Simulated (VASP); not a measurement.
# TaN (F-43m) in VASP: a series of runs

Runs on TaN. Level: r2SCAN+U. Tasks: single point.

All numbers are computed with VASP 6.6.1; they aren't measurements. Logs are shortened: lines on timing, memory, paths and dates and some standing lists are left out, and cuts for length are marked.

## (1) The cell of the first run

It takes space group F-43m (No. 216, cubic). Conventional cell: a = 4.982 Å, b = 4.982 Å, c = 4.982 Å, α = 90.00°, β = 90.00°, γ = 90.00°. Ta (site symmetry -43m) has 4 N at 2.16 Å within 2.9 Å. N (site symmetry -43m) has 4 Ta at 2.16 Å within 2.9 Å.

## (2) Single point, r2SCAN+U, collinear spin

File POSCAR:

```
TaN
1.0
    0.0000000000      2.4911437700      2.4911437700
    2.4911437700      0.0000000000      2.4911437700
    2.4911437700      2.4911437700      0.0000000000
Ta N
1 1
Direct
    0.0000000000      0.0000000000      0.0000000000
    0.2500000000      0.2500000000      0.2500000000
```

File INCAR.step1:

```
PREC = Accurate ; ENCUT = 660
ISMEAR = 0 ; SIGMA = 0.05
LREAL = False ; LASPH = True
NELM = 200 ; ISPIN = 2
MAGMOM = 2 0 ; LMAXMIX = 4
LDAU = True ; LDAUTYPE = 1
LDAUL = 2 -1 ; LDAUU = 4 0
LDAUJ = 0.9 0 ; NBANDS = 19
GGA = PE ; ALGO = Normal
EDIFF = 1E-5 ; LWAVE = True
LCHARG = False ; GGA_COMPAT = False
```

File INCAR.step2:

```
PREC = Accurate ; ENCUT = 660
EDIFF = 1E-6 ; ISMEAR = 0
SIGMA = 0.05 ; LREAL = False
LASPH = True ; NELM = 200
ALGO = Normal ; ISIF = 2
LWAVE = False ; LCHARG = False
ISPIN = 2 ; MAGMOM = 2 0
LORBIT = 11 ; LMAXMIX = 4
LDAU = True ; LDAUTYPE = 1
LDAUL = 2 -1 ; LDAUU = 4 0
LDAUJ = 0.9 0 ; LDAUPRINT = 1
METAGGA = R2SCAN ; LMIXTAU = True
NBANDS = 19 ; ISTART = 1
GGA_COMPAT = False
```

File KPOINTS:

```
Automatic mesh
0
Gamma
  7 7 7
```

Potentials or basis: VASP PAW PBE potentials, release 64 (Ta_pv, N).

Run with:

```bash
$ cat potpaw_PBE.64/Ta_pv/POTCAR potpaw_PBE.64/N/POTCAR > POTCAR
$ cp INCAR.step1 INCAR
$ mpirun -np 1 vasp_std > vasp.out
$ cp INCAR.step2 INCAR
$ mpirun -np 1 vasp_std > vasp.out
```

OUTCAR:

```text
PREC = Accurate
   ENCUT = 660
   EDIFF = 1E-6
   ISMEAR = 0
   LREAL = False
   LASPH = True
   NELM = 200
   ISIF = 2
   ISPIN = 2
   LORBIT = 11
   METAGGA = R2SCAN
   ISTART = 1

 ion  position               nearest neighbor table
   1  0.000  0.000  0.000-   2 2.16   2 2.16   2 2.16   2 2.16
   2  0.250  0.250  0.250-   1 2.16   1 2.16   1 2.16   1 2.16

  LATTYP: Found a face centered cubic cell.
 ALAT       =     4.9822875400

  Lattice vectors:

 A1 = (   0.0000000000,   2.4911437700,   2.4911437700)
 A2 = (   2.4911437700,   0.0000000000,   2.4911437700)
 A3 = (   2.4911437700,   2.4911437700,   0.0000000000)

Analysis of symmetry for initial positions (statically):
=====================================================================
 Subroutine PRICEL returns:
 Original cell was already a primitive cell.

 Routine SETGRP: Setting up the symmetry group for a
 face centered cubic supercell.

 Subroutine GETGRP returns: Found 24 space group operations
 (whereof 24 operations were pure point group operations)
 out of a pool of 48 trial point group operations.

The static configuration has the point symmetry T_d .

Analysis of symmetry for dynamics (positions and initial velocities):
=====================================================================
 Subroutine PRICEL returns:
 Original cell was already a primitive cell.

 Routine SETGRP: Setting up the symmetry group for a
 face centered cubic supercell.

 Subroutine GETGRP returns: Found 24 space group operations
 (whereof 24 operations were pure point group operations)
 out of a pool of 48 trial point group operations.

The dynamic configuration has the point symmetry T_d .

Analysis of structural, dynamic, and magnetic symmetry:
=====================================================================
 Subroutine PRICEL returns:
 Original cell was already a primitive cell.

 Routine SETGRP: Setting up the symmetry group for a
 face centered cubic supercell.

 Subroutine GETGRP returns: Found 24 space group operations
 (whereof 24 operations were pure point group operations)
 out of a pool of 48 trial point group operations.

[... 165 lines left out ...]
  o =  0.2461  v =  0.0000  0.0000  0.0000  0.0000  0.0000  0.0000 -0.9976  0.0000  0.0699 -0.0000      0.0000  0.0000  0.0000  0.0000  0.0000  0.0000  0.0000  0.0000  0.0000  0.0000
  o =  0.2461  v =  0.0000  0.0000  0.0000  0.0000  0.0000  1.0000  0.0000  0.0000  0.0000  0.0000      0.0000  0.0000  0.0000  0.0000  0.0000  0.0000  0.0000  0.0000  0.0000  0.0000
  o =  0.2539  v =  0.0000  0.2852  0.0000  0.9585  0.0000  0.0000  0.0000  0.0000  0.0000  0.0000      0.0000  0.0000  0.0000  0.0000  0.0000  0.0000  0.0000  0.0000  0.0000  0.0000
  o =  0.2539  v =  0.0000  0.9585 -0.0000 -0.2852  0.0000  0.0000  0.0000  0.0000  0.0000  0.0000      0.0000  0.0000  0.0000  0.0000  0.0000  0.0000  0.0000  0.0000  0.0000  0.0000
  o =  0.2539  v =  1.0000  0.0000  0.0000  0.0000  0.0000  0.0000  0.0000  0.0000  0.0000  0.0000      0.0000  0.0000  0.0000  0.0000  0.0000  0.0000  0.0000  0.0000  0.0000  0.0000

 number of electron      16.0000000 magnetization       0.0592404

 Free energy of the ion-electron system (eV)
  ---------------------------------------------------
  ext. energy  EPLUGINS =         0.00000000
  ---------------------------------------------------
  free energy    TOTEN  =       -56.35661832 eV

  energy without entropy =      -56.35475243  energy(sigma->0) =      -56.35568538

 E-fermi :   6.1061     XC(G=0): -12.0618

 val. band max:        6.1026458657   @ k =  -0.2857   0.4286   0.1429
 cond. band min:       6.1795344865   @ k =  -0.2857   0.4286   0.1429
 fundamental gap:      0.0768886207
 Fermi energy:         6.1060532837

 spin component 1

 k-point     1 :       0.0000    0.0000    0.0000
  band No.  band energies     occupation
      1     -32.1829      1.00000
      2     -32.1829      1.00000
      3     -32.1829      1.00000
      4     -11.9804      1.00000
      5      -0.6328      1.00000
      6      -0.6328      1.00000
[... 416 lines left out ...]
      5      -0.8848      1.00000
      6      -0.2358      1.00000
[... 11 lines left out ...]
     18      22.8194      0.00000
     19      24.5423      0.00000
 Fermi energy:         6.1060532837

 spin component 2

 k-point     1 :       0.0000    0.0000    0.0000
  band No.  band energies     occupation
      1     -32.1391      1.00000
      2     -32.1391      1.00000
      3     -32.1391      1.00000
      4     -11.9800      1.00000
      5      -0.6128      1.00000
      6      -0.6128      1.00000
[... 417 lines left out ...]
      6      -0.2214      1.00000
[... 11 lines left out ...]
     18      22.8521      0.00000
     19      24.5738      0.00000

------------------------ aborting loop because EDIFF is reached ----------------------------------------

  FORCE on cell =-STRESS in cart. coord.  units (eV):
  Direction    XX          YY          ZZ          XY          YZ          ZX
  --------------------------------------------------------------------------------------
  -------------------------------------------------------------------------------------
  Total       -4.6539318     -4.6539318     -4.6539318      0.0000000      0.0000000      0.0000000
  in kB     -241.1594181   -241.1594181   -241.1594181      0.0000000      0.0000000      0.0000000
  external PRESSURE =    -241.1594181 kB  Pullay stress =       0.0000000 kB

 VOLUME and BASIS-vectors are now :
 -----------------------------------------------------------------------------
  energy-cutoff  :      660.00
  volume of cell :       30.92
      direct lattice vectors                 reciprocal lattice vectors
     0.000000000  2.491143770  2.491143770    -0.200711017  0.200711017  0.200711017
     2.491143770  0.000000000  2.491143770     0.200711017 -0.200711017  0.200711017
     2.491143770  2.491143770  0.000000000     0.200711017  0.200711017 -0.200711017

 POSITION                                       TOTAL-FORCE (eV/Angst)
 -----------------------------------------------------------------------------------
      0.00000      0.00000      0.00000        -0.000000      0.000000      0.000000
      1.24557      1.24557      1.24557         0.000000     -0.000000     -0.000000
 -----------------------------------------------------------------------------------
    total drift:                                0.000000      0.000000      0.000000

  FREE ENERGIE OF THE ION-ELECTRON SYSTEM (eV)
  ---------------------------------------------------
  free  energy   TOTEN  =       -56.3566183244 eV

  energy  without entropy=      -56.3547524314  energy(sigma->0) =      -56.35568538

 total charge

# of ion       s       p       d       tot
------------------------------------------
    1        0.303   6.182   2.056   8.542
    2        1.253   2.466   0.000   3.720
--------------------------------------------------
tot          1.557   8.649   2.056  12.261

 magnetization (x)

# of ion       s       p       d       tot
------------------------------------------
    1        0.000  -0.000   0.051   0.051
    2       -0.000  -0.003   0.000  -0.004
--------------------------------------------------
tot         -0.000  -0.003   0.051   0.048
```

OUTCAR.step1:

```text
PREC = Accurate
   ENCUT = 660
   ISMEAR = 0
   LREAL = False
   LASPH = True
[... 1121 lines left out ...]
      0.00000      0.00000      0.00000        -0.000000      0.000000     -0.000000
      1.24557      1.24557      1.24557         0.000000     -0.000000      0.000000
 -----------------------------------------------------------------------------------
    total drift:                                0.000000      0.000000      0.000000

  FREE ENERGIE OF THE ION-ELECTRON SYSTEM (eV)
  ---------------------------------------------------
  free  energy   TOTEN  =       -18.5644228632 eV

  energy  without entropy=      -18.5620091576  energy(sigma->0) =      -18.56321601
```

It took 2.2 min on 1 thread of Intel Xeon 8481C, shared host; peak memory 0.21 GiB.

Results:

| Property | Result |
| --- | --- |
| Free energy | -56.3566 eV |
| Pressure | -24.1 GPa |
| Net moment | 0.06 μB per cell |
| Site moments | Ta +0.05; N -0.00 μB |
| Valence electrons inside the program's atomic spheres | Ta 8.54; N 3.72 |

Eigenvalues of the final occupation matrices:
| site | spin | trace | eigenvalues |
| --- | --- | --- | --- |
| site 1 d | 1 | 1.07 | 0.16 0.16 0.25 0.25 0.25 |
| site 1 d | 2 | 1.02 | 0.14 0.14 0.25 0.25 0.25 |

Caveat: the cell stands under tension; the PAW data sets were made with another functional, which shifts forces and pressure a little; spin-orbit coupling is left out, which moves the levels of the heavy elements.

## (3) Single point, r2SCAN+U, collinear spin

POSCAR is that of step 2.

File INCAR.step1:

```
SYSTEM = TaN
PREC     = Accurate       ! precision mode
ENCUT    = 660            ! plane-wave cutoff, eV
ISMEAR   = 0              ! smearing method
SIGMA    = 0.05           ! smearing width, eV
LREAL    = .False.        ! projectors in reciprocal space
LASPH    = .True.         ! aspherical terms in the spheres
NELM     = 200            ! most SCF steps
ISPIN    = 2              ! spin polarisation
MAGMOM   = 0.41 -0.03     ! initial moments
LMAXMIX  = 4              ! l up to which the mixer works
LDAU     = .True.         ! DFT+U
LDAUTYPE = 1            
LDAUL    = 2 -1           ! shell
LDAUU    = 4 0            ! U, eV
LDAUJ    = 0.9 0        
NBANDS   = 19             ! bands
GGA      = PE             ! functional
ALGO     = Normal         ! electronic algorithm
EDIFF    = 1E-5           ! SCF threshold, eV
LWAVE    = .True.         ! write WAVECAR
LCHARG   = .False.        ! write CHGCAR
GGA_COMPAT= .False.
```

File INCAR.step2:

```
SYSTEM = TaN
PREC     = Accurate       ! precision mode
ENCUT    = 660            ! plane-wave cutoff, eV
EDIFF    = 1E-6           ! SCF threshold, eV
ISMEAR   = 0              ! smearing method
SIGMA    = 0.05           ! smearing width, eV
LREAL    = .False.        ! projectors in reciprocal space
LASPH    = .True.         ! aspherical terms in the spheres
NELM     = 200            ! most SCF steps
ALGO     = Normal         ! electronic algorithm
ISIF     = 2              ! what is computed and relaxed
LWAVE    = .False.        ! write WAVECAR
LCHARG   = .False.        ! write CHGCAR
ISPIN    = 2              ! spin polarisation
MAGMOM   = 0.41 -0.03     ! initial moments
LORBIT   = 11             ! projections on sites
LMAXMIX  = 4              ! l up to which the mixer works
LDAU     = .True.         ! DFT+U
LDAUTYPE = 1            
LDAUL    = 2 -1           ! shell
LDAUU    = 4 0            ! U, eV
LDAUJ    = 0.9 0        
LDAUPRINT= 1            
METAGGA  = R2SCAN         ! meta-GGA
LMIXTAU  = .True.       
NBANDS   = 19             ! bands
ISTART   = 1            
GGA_COMPAT= .False.
```

File KPOINTS:

```
regular mesh
0
Gamma
  7 7 7
  0 0 0
```

Potentials or basis: VASP PAW PBE potentials, release 64 (Ta_pv, N).

Run with:

```bash
$ cat potpaw_PBE.64/Ta_pv/POTCAR potpaw_PBE.64/N/POTCAR > POTCAR
$ cp INCAR.step1 INCAR
$ mpirun -np 1 vasp_std > vasp.out
$ cp INCAR.step2 INCAR
$ mpirun -np 1 vasp_std > vasp.out
```

OUTCAR:

```text
SYSTEM = TaN
   PREC = Accurate
   ENCUT = 660
   EDIFF = 1E-6
   ISMEAR = 0
   LREAL = .False.
   LASPH = .True.
   NELM = 200
   ISIF = 2
   ISPIN = 2
   LORBIT = 11
   METAGGA = R2SCAN
   ISTART = 1

 ion  position               nearest neighbor table
   1  0.000  0.000  0.000-   2 2.16   2 2.16   2 2.16   2 2.16
   2  0.250  0.250  0.250-   1 2.16   1 2.16   1 2.16   1 2.16

  LATTYP: Found a face centered cubic cell.
 ALAT       =     4.9822875400

  Lattice vectors:

 A1 = (   0.0000000000,   2.4911437700,   2.4911437700)
 A2 = (   2.4911437700,   0.0000000000,   2.4911437700)
 A3 = (   2.4911437700,   2.4911437700,   0.0000000000)

Analysis of symmetry for initial positions (statically):
=====================================================================
 Subroutine PRICEL returns:
 Original cell was already a primitive cell.

 Routine SETGRP: Setting up the symmetry group for a
 face centered cubic supercell.

 Subroutine GETGRP returns: Found 24 space group operations
 (whereof 24 operations were pure point group operations)
 out of a pool of 48 trial point group operations.

The static configuration has the point symmetry T_d .

Analysis of symmetry for dynamics (positions and initial velocities):
=====================================================================
 Subroutine PRICEL returns:
 Original cell was already a primitive cell.

 Routine SETGRP: Setting up the symmetry group for a
 face centered cubic supercell.

 Subroutine GETGRP returns: Found 24 space group operations
 (whereof 24 operations were pure point group operations)
 out of a pool of 48 trial point group operations.

The dynamic configuration has the point symmetry T_d .

Analysis of structural, dynamic, and magnetic symmetry:
=====================================================================
 Subroutine PRICEL returns:
 Original cell was already a primitive cell.

 Routine SETGRP: Setting up the symmetry group for a
 face centered cubic supercell.

[... 183 lines left out ...]
  free energy    TOTEN  =       -56.35641576 eV

  energy without entropy =      -56.35391066  energy(sigma->0) =      -56.35516321

 E-fermi :   6.1218     XC(G=0): -12.0618

 val. band max:        5.9891608107   @ k =  -0.2857   0.1429   0.0000
 cond. band min:       6.1409081672   @ k =  -0.2857   0.4286   0.1429
 fundamental gap:      0.1517473565
 Fermi energy:         6.1217887514

 spin component 1

 k-point     1 :       0.0000    0.0000    0.0000
  band No.  band energies     occupation
      1     -32.1616      1.00000
      2     -32.1615      1.00000
      3     -32.1615      1.00000
      4     -11.9798      1.00000
      5      -0.6227      1.00000
      6      -0.6227      1.00000
[... 416 lines left out ...]
      5      -0.8721      1.00000
      6      -0.2284      1.00000
[... 11 lines left out ...]
     18      22.8358      0.00000
     19      24.5580      0.00000
 Fermi energy:         6.1217887514

 spin component 2

 k-point     1 :       0.0000    0.0000    0.0000
  band No.  band energies     occupation
      1     -32.1616      1.00000
      2     -32.1616      1.00000
      3     -32.1616      1.00000
      4     -11.9798      1.00000
      5      -0.6226      1.00000
      6      -0.6226      1.00000
[... 417 lines left out ...]
      6      -0.2283      1.00000
[... 11 lines left out ...]
     18      22.8358      0.00000
     19      24.5580      0.00000

------------------------ aborting loop because EDIFF is reached ----------------------------------------

  FORCE on cell =-STRESS in cart. coord.  units (eV):
  Direction    XX          YY          ZZ          XY          YZ          ZX
  --------------------------------------------------------------------------------------
  -------------------------------------------------------------------------------------
  Total       -4.6525883     -4.6525883     -4.6525883      0.0000000      0.0000000      0.0000000
  in kB     -241.0897969   -241.0897969   -241.0897969      0.0000000      0.0000000      0.0000000
  external PRESSURE =    -241.0897969 kB  Pullay stress =       0.0000000 kB

 VOLUME and BASIS-vectors are now :
 -----------------------------------------------------------------------------
  energy-cutoff  :      660.00
  volume of cell :       30.92
      direct lattice vectors                 reciprocal lattice vectors
     0.000000000  2.491143770  2.491143770    -0.200711017  0.200711017  0.200711017
     2.491143770  0.000000000  2.491143770     0.200711017 -0.200711017  0.200711017
     2.491143770  2.491143770  0.000000000     0.200711017  0.200711017 -0.200711017

 POSITION                                       TOTAL-FORCE (eV/Angst)
 -----------------------------------------------------------------------------------
      0.00000      0.00000      0.00000         0.000000      0.000000      0.000000
      1.24557      1.24557      1.24557        -0.000000     -0.000000     -0.000000
 -----------------------------------------------------------------------------------
    total drift:                                0.000000      0.000000      0.000000

  FREE ENERGIE OF THE ION-ELECTRON SYSTEM (eV)
  ---------------------------------------------------
  free  energy   TOTEN  =       -56.3564157566 eV

  energy  without entropy=      -56.3539106632  energy(sigma->0) =      -56.35516321

 total charge

# of ion       s       p       d       tot
------------------------------------------
    1        0.303   6.183   2.056   8.542
    2        1.253   2.466   0.000   3.720
--------------------------------------------------
tot          1.557   8.649   2.056  12.261

 magnetization (x)

# of ion       s       p       d       tot
------------------------------------------
    1       -0.000  -0.000   0.000   0.000
    2        0.000   0.000   0.000   0.000
--------------------------------------------------
tot          0.000   0.000   0.000   0.000
```

OUTCAR.step1:

```text
SYSTEM = TaN
   PREC = Accurate
   ENCUT = 660
   ISMEAR = 0
   LREAL = .False.
   LASPH = .True.
[... 1121 lines left out ...]
      0.00000      0.00000      0.00000         0.000000      0.000000      0.000000
      1.24557      1.24557      1.24557        -0.000000     -0.000000     -0.000000
 -----------------------------------------------------------------------------------
    total drift:                                0.000000      0.000000      0.000000

  FREE ENERGIE OF THE ION-ELECTRON SYSTEM (eV)
  ---------------------------------------------------
  free  energy   TOTEN  =       -18.5644180650 eV

  energy  without entropy=      -18.5618904922  energy(sigma->0) =      -18.56315428
```

It took 3.4 min on 1 thread of Intel Xeon 8481C, shared host; peak memory 0.21 GiB.

What came out:

```
Free energy                                           : -56.3564 eV
Pressure                                              : -24.1 GPa
Band gap on the k mesh                                : zero (filled and empty bands overlap)
Net moment                                            : 0.00 μB per cell
Valence electrons inside the program's atomic spheres : Ta 8.54; N 3.72
```

Levels at points of the mesh, in eV from the Fermi level:
Spin up:
| k point | band 4 | band 5 | band 6 | band 7 | band 8 | band 9 | band 10 | band 11 | band 12 | band 13 |
| --- | --- | --- | --- | --- | --- | --- | --- | --- | --- | --- |
| (0.00, 0.00, 0.00) | -18.10 | -6.74 | -6.74 | -6.74 | -1.85 | 0.59 | 0.59 | 4.83 | 4.83 | 4.83 |
Spin down:
```
           k point  band 6  band 7  band 8  band 9  band 10  band 11
(0.00, 0.00, 0.00)   -6.74   -6.74   -1.85    0.59     0.59     4.83
```

Eigenvalues of the final occupation matrices:
```csv
site,spin,trace,eigenvalues
site 1 d,1,1.05,0.15 0.15 0.25 0.25 0.25
site 1 d,2,1.05,0.15 0.15 0.25 0.25 0.25
```

Caveat: the cell stands under tension; the PAW data sets were made with another functional, which shifts forces and pressure a little; spin-orbit coupling is left out, which moves the levels of the heavy elements.

The gap in the log of VASP goes by the Fermi energy; the results here count the filled bands.